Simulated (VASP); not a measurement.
## CaF2: single point with PBEsol

CaF2:

```xyz
3
Lattice="0.0000 2.5702 3.0842 2.5702 0.0000 3.0842 2.5702 2.5702 0.0000" Properties=species:S:1:pos:R:3 pbc="T T T"
Ca    0.0000    0.0000    0.0000
F     1.2851    1.2851    1.5421
F     3.8553    3.8553    4.6264
```

This cell differs from its parent crystal: ratio of the length along z to the lengths across it x 1.2, volume and fractional coordinates fixed.

```json
{
 "Program": "VASP 6.6.1",
 "Task": "single point",
 "Functional": "PBEsol",
 "Potentials or basis": "VASP PAW PBE potentials, release 64 (Ca_sv, F)",
 "Cutoff": "600 eV",
 "k mesh": "8 × 8 × 8",
 "Occupations": "gaussian, width 0.05 eV",
 "Spin": "no spin polarisation"
}
```

```
Pressure               : -1.7 GPa
Band gap on the k mesh : 5.88 eV (least direct gap 6.14 eV)
```

Stress tensor (GPa, compression positive):
```
  6.02   0.00   0.00
  0.00   6.02   0.00
  0.00   0.00 -17.27
```

Levels at points of the mesh, in eV from the valence-band top:
| k point | band 8 | band 9 | band 10 | band 11 | band 12 | band 13 | band 14 | band 15 | band 16 | band 17 |
| --- | --- | --- | --- | --- | --- | --- | --- | --- | --- | --- |
| (0.00, 0.00, 0.00) | -2.65 | -2.32 | -1.44 | -0.25 | -0.25 | 5.88 | 8.42 | 8.95 | 9.74 | 10.59 |
| (0.50, 0.00, 0.00) | -1.75 | -1.73 | -1.71 | -1.32 | -1.20 | 8.21 | 8.53 | 9.23 | 9.72 | 10.21 |
| (0.50, 0.50, 0.00) | -2.15 | -2.15 | -0.95 | -0.41 | -0.41 | 7.05 | 7.83 | 9.40 | 9.78 | 9.78 |
| (0.50, 0.00, 0.50) | -2.50 | -1.89 | -1.59 | -0.17 | 0.00 | 6.99 | 9.10 | 9.65 | 10.17 | 10.40 |

It took 49 s on 1 thread of Intel(R) Xeon(R) Platinum 8259CL CPU @ 2.50GHz (Skylake/Cascade Lake), on a shared host, peak memory 0.21 GiB.

Caveat: the stress differs along the axes, from -17 to 6 GPa; the PAW data sets were made with another functional, which shifts forces and pressure a little. A k mesh can miss the band edges.
